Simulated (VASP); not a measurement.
# HfH3 (I4/mmm) in VASP: single point with r2SCAN

Aim: the single point of HfH3 with r2SCAN.

Program: VASP 6.6.1. These are calculated values, not measurements. Logs are shortened: lines on timing, memory, paths and dates and some standing lists are left out, and cuts for length are marked.

## 1. The cell of the first run

Symmetry: I4/mmm, No. 139, tetragonal system. Conventional cell: a = 3.053 Å, b = 3.053 Å, c = 6.068 Å, α = 90.00°, β = 90.00°, γ = 90.00°. Hf (site symmetry 4/mmm) has 12 H at 2.15 to 2.16 Å within 2.8 Å. H (site symmetry -4m2) has 4 Hf at 2.15 Å and 8 H at 2.15 to 2.16 Å within 2.8 Å. Within 2.8 Å of H (site symmetry 4/mmm) lie 8 H at 2.15 Å and 4 Hf at 2.16 Å.

## 2. Single point, r2SCAN

File POSCAR:

```
HfH3
1.0
   -1.5265120000      1.5265120000      3.0340320000
    1.5265120000     -1.5265120000      3.0340320000
    1.5265120000      1.5265120000     -3.0340320000
Hf H
1 3
Direct
    0.0000000000      0.0000000000      0.0000000000
    0.7500000000      0.2500000000      0.5000000000
    0.2500000000      0.7500000000      0.5000000000
    0.5000000000      0.5000000000      0.0000000000
```

File INCAR.step1:

```
SYSTEM = HfH3
  ALGO = Normal
  EDIFF = 1E-5
  ENCUT = 550
  GGA = PE
  GGA_COMPAT = .FALSE.
  ISMEAR = 1
  LASPH = .TRUE.
  LCHARG = .FALSE.
  LREAL = .FALSE.
  LWAVE = .TRUE.
  NBANDS = 14
  NELM = 120
  PREC = Accurate
  SIGMA = 0.05
```

File INCAR.step2:

```
SYSTEM = HfH3
  ALGO = Normal
  EDIFF = 1E-6
  ENCUT = 550
  GGA_COMPAT = .FALSE.
  ISIF = 2
  ISMEAR = 1
  ISTART = 1
  LASPH = .TRUE.
  LCHARG = .FALSE.
  LMIXTAU = .TRUE.
  LREAL = .FALSE.
  LWAVE = .FALSE.
  METAGGA = R2SCAN
  NBANDS = 14
  NELM = 120
  PREC = Accurate
  SIGMA = 0.05
```

File KPOINTS:

```
k-points
0
G
  11 11 11
  0 0 0
```

Potentials or basis: VASP PAW PBE potentials, release 64 (Hf_pv, H).

On the command line:

```sh
$ cat potpaw_PBE.64/Hf_pv/POTCAR potpaw_PBE.64/H/POTCAR > POTCAR
$ cp INCAR.step1 INCAR
$ mpirun -np 1 vasp_std > vasp.out
$ cp INCAR.step2 INCAR
$ mpirun -np 1 vasp_std > vasp.out
```

OUTCAR:

```text
SYSTEM = HfH3
   EDIFF = 1E-6
   ENCUT = 550
   ISIF = 2
   ISMEAR = 1
   ISTART = 1
   LASPH = .TRUE.
   LREAL = .FALSE.
   METAGGA = R2SCAN
   NELM = 120
   PREC = Accurate

 ion  position               nearest neighbor table
   1  0.000  0.000  0.000-   2 2.15   3 2.15   2 2.15   3 2.15   2 2.15   3 2.15   2 2.15   3 2.15
                             4 2.16   4 2.16   4 2.16   4 2.16
   2  0.750  0.250  0.500-   1 2.15   1 2.15   1 2.15   1 2.15
   3  0.250  0.750  0.500-   1 2.15   1 2.15   1 2.15   1 2.15
   4  0.500  0.500  0.000-   1 2.16   1 2.16   1 2.16   1 2.16

  LATTYP: Found a body centered tetragonal cell.
 ALAT       =     3.0530240000
 C/A-ratio  =     1.9875585649

  Lattice vectors:

 A1 = (  -1.5265120000,   1.5265120000,   3.0340320000)
 A2 = (   1.5265120000,  -1.5265120000,   3.0340320000)
 A3 = (   1.5265120000,   1.5265120000,  -3.0340320000)

Analysis of symmetry for initial positions (statically):
=====================================================================
 Subroutine PRICEL returns:
 Original cell was already a primitive cell.

 Routine SETGRP: Setting up the symmetry group for a
 body centered tetragonal supercell.

 Subroutine GETGRP returns: Found 16 space group operations
 (whereof 16 operations were pure point group operations)
 out of a pool of 16 trial point group operations.

The static configuration has the point symmetry D_4h.

Analysis of symmetry for dynamics (positions and initial velocities):
=====================================================================
 Subroutine PRICEL returns:
 Original cell was already a primitive cell.

 Routine SETGRP: Setting up the symmetry group for a
 body centered tetragonal supercell.

 Subroutine GETGRP returns: Found 16 space group operations
 (whereof 16 operations were pure point group operations)
 out of a pool of 16 trial point group operations.

The dynamic configuration has the point symmetry D_4h.

 Subroutine INISYM returns: Found 16 space group operations
 (whereof 16 operations are pure point group operations),
 and found     1 'primitive' translations

----------------------------------------------------------------------------------------

                                     Primitive cell

  volume of cell :      28.2801

  direct lattice vectors                    reciprocal lattice vectors
    -1.526512000  1.526512000  3.034032000     0.000000000  0.327544101  0.164797207
     1.526512000 -1.526512000  3.034032000     0.327544101  0.000000000  0.164797207
     1.526512000  1.526512000 -3.034032000     0.327544101  0.327544101  0.000000000

  length of vectors
     3.723684727  3.723684727  3.723684727     0.366665048  0.366665048  0.463217309

  position of ions in fractional coordinates (direct lattice)
     0.000000000  0.000000000  0.000000000
     0.750000000  0.250000000  0.500000000
     0.250000000  0.750000000  0.500000000
     0.500000000  0.500000000  0.000000000

  ion indices of the primitive-cell ions
   primitive index   ion index
                 1           1
                 2           2
                 3           3
                 4           4

----------------------------------------------------------------------------------------

 KPOINTS: k-points

Automatic generation of k-mesh.
 Grid dimensions read from file:
 generate k-points for:   11   11   11

 Generating k-lattice:

  Cartesian coordinates                     Fractional coordinates (reciprocal lattice)
     0.000000000  0.029776736  0.014981564     0.090909091  0.000000000  0.000000000
     0.029776736  0.000000000  0.014981564     0.000000000  0.090909091  0.000000000
     0.029776736  0.029776736  0.000000000     0.000000000  0.000000000  0.090909091

  Length of vectors
     0.033333186  0.033333186  0.042110664

  Shift w.r.t. Gamma in fractional coordinates (k-lattice)
     0.000000000  0.000000000  0.000000000

 Subroutine IBZKPT returns following result:
 ===========================================

 Found    126 irreducible k-points:

 Following reciprocal coordinates:
            Coordinates               Weight
  0.000000  0.000000  0.000000      1.000000
  0.090909  0.000000  0.000000      8.000000
  0.181818  0.000000 -0.000000      8.000000
  0.272727  0.000000 -0.000000      8.000000
  0.363636  0.000000 -0.000000      8.000000
  0.454545  0.000000 -0.000000      8.000000
[... 16 lines left out ...]
 -0.272727  0.181818  0.000000     16.000000
 -0.181818  0.181818  0.000000      4.000000
 [... further k-points ...]
   k-points           NKPTS =    126   k-points in BZ     NKDIM =    126   number of bands    NBANDS=     14
   number of dos      NEDOS =    301   number of ions     NIONS =      4
   total plane-waves  NPLWV =  21952
   dimension x,y,z NGX =    28 NGY =   28 NGZ =   28
   dimension x,y,z NGXF=    56 NGYF=   56 NGZF=   56
   ions per type =               1   3
   NGX,Y,Z   is equivalent  to a cutoff of  12.50, 12.50, 12.50 a.u.
   NGXF,Y,Z  is equivalent  to a cutoff of  25.00, 25.00, 25.00 a.u.
 SYSTEM =  HfH3
   PREC   = accura    normal or accurate (medium, high low for compatibility)
   ISTART =      1    job   : 0-new  1-cont  2-samecut
   ICHARG =      0    charge: 1-file 2-atom 10-const
   ISPIN  =      1    spin polarized calculation?
   LNONCOLLINEAR =      F non collinear calculations
   LSORBIT =      F    spin-orbit coupling
   LASPH  =      T    aspherical Exc in radial PAW
   ENCUT  =  550.0 eV  40.42 Ry    6.36 a.u.   7.12  7.12  7.12*2*pi/ulx,y,z
   NELM   =    120;   NELMIN=  2; NELMDL=  0     # of ELM steps
   EDIFF  = 0.1E-05   stopping-criterion for ELM
   LREAL  =      F    real-space projection
[... 7 lines left out ...]
   TEBEG  =    0.0;   TEEND  =   0.0 temperature during run
   PSTRESS=    0.0 pullay stress
   NELECT =      13.0000    total number of electrons
   NUPDOWN=      -1.0000    fix difference up-down
   EMIN   =  10.00;   EMAX   =-10.00  energy-range for DOS
   EFERMI =   0.00;   METHOD = LEGACY
   ISMEAR =     1;   SIGMA  =   0.05  broadening in eV -4-tet -1-fermi 0-gaus
   EFERMI_NEDOS =   21; number of points for ismear=-14 and -15
   IALGO  =     38    algorithm
   IMIX   =      4    mixing-type and parameters
     AMIX     =   0.40;   BMIX     =  1.00
     AMIX_MAG =   1.60;   BMIX_MAG =  1.00
  volume/ion in A,a.u.               =       7.07        47.71
  Fermi-wavevector in a.u.,A,eV,Ry     =   1.263463  2.387598 21.719496  1.596338
  Thomas-Fermi vector in A             =   2.396818
   LORBIT       =      0    0 simple, 1 ext, 2 COOP (PROOUT), +10 PAW based schemes
   METAGGA = R2SCAN    functional components
   LHFCALC =     F    Hartree Fock is set to
   AEXX    =    0.0000 exact exchange contribution
   IVDW    =     0    specifies the selected vdW correction
   LEPSILON=     F    determine dielectric tensor
   LRPA    =     F    only Hartree local field effects (RPA)
 non-spin polarized calculation
 Methfessel and Paxton  Order N= 1 SIGMA  =   0.05
  energy-cutoff  :      550.00
  volume of cell :       28.28
 maximum number of plane-waves:       841
   NGX = 15   NGY = 15   NGZ = 15

 number of electron      12.9999999 magnetization

 Free energy of the ion-electron system (eV)
  ---------------------------------------------------
  ext. energy  EPLUGINS =         0.00000000
  ---------------------------------------------------
  free energy    TOTEN  =       -56.56108594 eV

  energy without entropy =      -56.56115843  energy(sigma->0) =      -56.56111010

 E-fermi :   5.9792     XC(G=0): -12.2276

 val. band max:        5.9070581131   @ k =  -0.1818  -0.1818   0.0909
 cond. band min:       5.9899831616   @ k =   0.2727   0.1818   0.0909
 fundamental gap:      0.0829250486
 Fermi energy:         5.9792071615

 k-point     1 :       0.0000    0.0000    0.0000
  band No.  band energies     occupation
      1     -27.2158      2.00000
      2     -26.7671      2.00000
      3     -26.7671      2.00000
      4      -7.1094      2.00000
      5       1.7009      2.00000
      6       3.6448      2.00000
      7       4.7953      2.00000
      8       6.8858     -0.00000
      9       6.8858     -0.00000
     10      10.3213      0.00000
     11      12.3684      0.00000
     12      13.0024      0.00000
     13      16.5341      0.00000
     14      18.8459      0.00000

 k-point     2 :       0.0909    0.0000    0.0000
  band No.  band energies     occupation
      1     -27.2201      2.00000
      2     -26.8263      2.00000
      3     -26.7638      2.00000
      4      -6.8800      2.00000
      5       1.7590      2.00000
      6       3.2446      2.00000
      7       4.3969      2.00000
      8       6.9992      0.00000
      9       7.7972      0.00000
     10       9.9366      0.00000
     11      11.7313      0.00000
     12      13.5999      0.00000
     13      16.5339      0.00000
     14      18.8615      0.00000

 k-point     3 :       0.1818    0.0000   -0.0000
  band No.  band energies     occupation
      1     -27.2335      2.00000
      2     -26.9800      2.00000
      3     -26.7550      2.00000
      4      -6.2273      2.00000
      5       1.6361      2.00000
      6       2.2902      2.00000
      7       4.5456      2.00000
      8       7.2945      0.00000
      9       9.1087      0.00000
     10       9.1276      0.00000
     11      10.6995      0.00000
     12      14.9817      0.00000
     13      16.5337      0.00000
     14      17.0937      0.00000
[... 324 lines left out ...]
 k-point    23 :      -0.2727    0.1818    0.0000
  band No.  band energies     occupation
      1     -27.2114      2.00000
      2     -27.1532      2.00000
      3     -26.9368      2.00000
      4      -4.9383      2.00000
      5       0.5115      2.00000
      6       2.3858      2.00000
      7       5.1428      2.00000
      8       6.3541     -0.00000
      9       6.7120     -0.00000
     10      11.7618      0.00000
     11      12.2587      0.00000
     12      15.2664      0.00000
     13      16.5335      0.00000
     14      17.6422      0.00000

 k-point    24 :      -0.1818    0.1818    0.0000
  band No.  band energies     occupation
      1     -27.2057      2.00000
      2     -26.9885      2.00000
      3     -26.9323      2.00000
      4      -5.7283      2.00000
      5       1.4383      2.00000
      6       2.4641      2.00000
      7       4.8132      2.00000
      8       6.1160     -0.00076
      9       6.9356     -0.00000
     10      11.1990      0.00000
     11      11.9567      0.00000
     12      16.1763      0.00000
     13      16.5336      0.00000
     14      17.0568      0.00000

 [... further k-points ...]

------------------------ aborting loop because EDIFF is reached ----------------------------------------

  FORCE on cell =-STRESS in cart. coord.  units (eV):
  Direction    XX          YY          ZZ          XY          YZ          ZX
  --------------------------------------------------------------------------------------
  -------------------------------------------------------------------------------------
  Total       -0.3727496     -0.3727496     -0.6022363      0.0000000      0.0000000      0.0000000
  in kB      -21.1177286    -21.1177286    -34.1190489      0.0000000      0.0000000      0.0000000
  external PRESSURE =     -25.4515020 kB  Pullay stress =       0.0000000 kB

 VOLUME and BASIS-vectors are now :
 -----------------------------------------------------------------------------
  energy-cutoff  :      550.00
  volume of cell :       28.28
      direct lattice vectors                 reciprocal lattice vectors
    -1.526512000  1.526512000  3.034032000     0.000000000  0.327544101  0.164797207
     1.526512000 -1.526512000  3.034032000     0.327544101  0.000000000  0.164797207
     1.526512000  1.526512000 -3.034032000     0.327544101  0.327544101  0.000000000

 POSITION                                       TOTAL-FORCE (eV/Angst)
 -----------------------------------------------------------------------------------
      0.00000      0.00000      0.00000         0.000000     -0.000000      0.000000
      0.00000      1.52651      1.51702         0.000000      0.000000      0.000000
      1.52651      0.00000      1.51702        -0.000000     -0.000000     -0.000000
      0.00000      0.00000      3.03403         0.000000     -0.000000      0.000000
 -----------------------------------------------------------------------------------
    total drift:                                0.000000     -0.000000     -0.000000

  FREE ENERGIE OF THE ION-ELECTRON SYSTEM (eV)
  ---------------------------------------------------
  free  energy   TOTEN  =       -56.5610859400 eV

  energy  without entropy=      -56.5611584273  energy(sigma->0) =      -56.56111010
```

It took 3.3 min on 1 thread of Intel Xeon 8481C, shared host; peak memory 0.2 GiB.

What came out:

- Free energy: -56.5611 eV
- Pressure: -2.5 GPa
- Band gap on the k mesh: zero (an odd number of electrons rules out a gap without spin polarisation)

Caveat: the PAW data sets were made with another functional, which shifts forces and pressure a little; spin-orbit coupling is left out, which moves the levels of the heavy elements; an odd number of electrons without spin polarisation forces a metal; a magnetic or distorted state may lie lower.

The gap in the log of VASP goes by the Fermi energy; the results here count the filled bands.